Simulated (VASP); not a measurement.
HfTeS, 3 atoms in the cell. The cell holds a slab with vacuum, 3 atoms: a = 3.725 Å, b = 3.725 Å, c = 31.420 Å, α = 90.00°, β = 90.00°, γ = 120.00°. 

```yaml
Program: VASP 6.6.1
Task: single point
Functional: HSE06
Potentials_or_basis: VASP PAW PBE potentials, release 64 (Hf_pv, S, Te)
Cutoff: 400 eV
k_mesh: 6 × 6 × 1
Occupations: fermi-dirac, width 0.02 eV
Spin: no spin polarisation
Dipole_correction: yes
Grid_for_exact_exchange_PRECFOCK: Normal
Further_INCAR_settings: ALGO = Normal; EDIFF = 1e-06; NBANDS = 18
Share_of_exact_exchange: 0.25
Screening_parameter: 0.2079 1/Å
```

Potentials or basis: VASP PAW PBE potentials, release 64 (Hf_pv, S, Te).

Run with:

```bash
$ cat potpaw_PBE.64/Hf_pv/POTCAR potpaw_PBE.64/S/POTCAR potpaw_PBE.64/Te/POTCAR > POTCAR
$ cp INCAR.step1 INCAR
$ mpirun -np 1 vasp_std > vasp.out
$ cp INCAR.step2 INCAR
$ mpirun -np 1 vasp_std > vasp.out
```

Hardware: 1 thread of Intel Xeon 8259CL, on a shared host.

**Question.** Estimate the wall time of this run.

**Answer.** Run time: 66 min on 1 thread of Intel Xeon 8259CL, on a shared host, peak memory 0.51 GiB. Counts: k points 7.
